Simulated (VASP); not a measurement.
A run of VASP 6.6.1 is set up as follows.

File INCAR:

```
ALGO = Normal
EDIFF = 1E-6
EDIFFG = -0.002
ENCUT = 600
GGA = PS
IBRION = 2
ISIF = 3
ISMEAR = 0
LASPH = T
LCHARG = F
LREAL = F
LWAVE = F
NELM = 60
NSW = 100
PREC = Accurate
PSTRESS = 20.0
SIGMA = 0.01
```

The input KPOINTS:

```
k-points
0
Gamma
  8 8 8
```

File POSCAR:

```
NaHF2
1.0
    1.7390891686      1.0040635996      4.5772961246
   -1.7390891686      1.0040635996      4.5772961246
    0.0000000000     -2.0081271993      4.5772961246
Na H F
1 1 2
Direct
    0.0000000000      0.0000000000      0.0000000000
    0.5000000000      0.5000000000      0.5000000000
    0.4168324834      0.4168324834      0.4168324834
    0.5831675166      0.5831675166      0.5831675166
```

Potentials or basis: VASP PAW PBE potentials, release 64 (Na_pv, H, F).

Run with:

```bash
$ cat potpaw_PBE.64/Na_pv/POTCAR potpaw_PBE.64/H/POTCAR potpaw_PBE.64/F/POTCAR > POTCAR
$ mpirun -np 1 vasp_std > vasp.out
```

(1) What does it give for the relaxed volume?

(2) What does it give for the relaxed cell?

(3) What does it give for the space group after relaxing (to 0.1 Å)?

(4) Estimate the band gap on the k mesh.

Answers

(1) 11.24 Å³/atom.

(2) a = 4.972 Å, b = 4.972 Å, c = 4.972 Å, α = 39.60°, β = 39.60°, γ = 39.60°.

(3) R-3m (No. 166).

(4) 7.09 eV (least direct gap 7.29 eV).

Caveat: the cell is relaxed towards a set pressure, so the run minimises the enthalpy, not the energy; the PAW data sets were made with another functional, which shifts forces and pressure a little.

Time and hardware: the PBEsol cell relaxation behind this (4 atoms in its input) needed 12 min of wall time on one MPI rank of Intel Xeon 8481C. The host was shared with other jobs, which can slow a run.
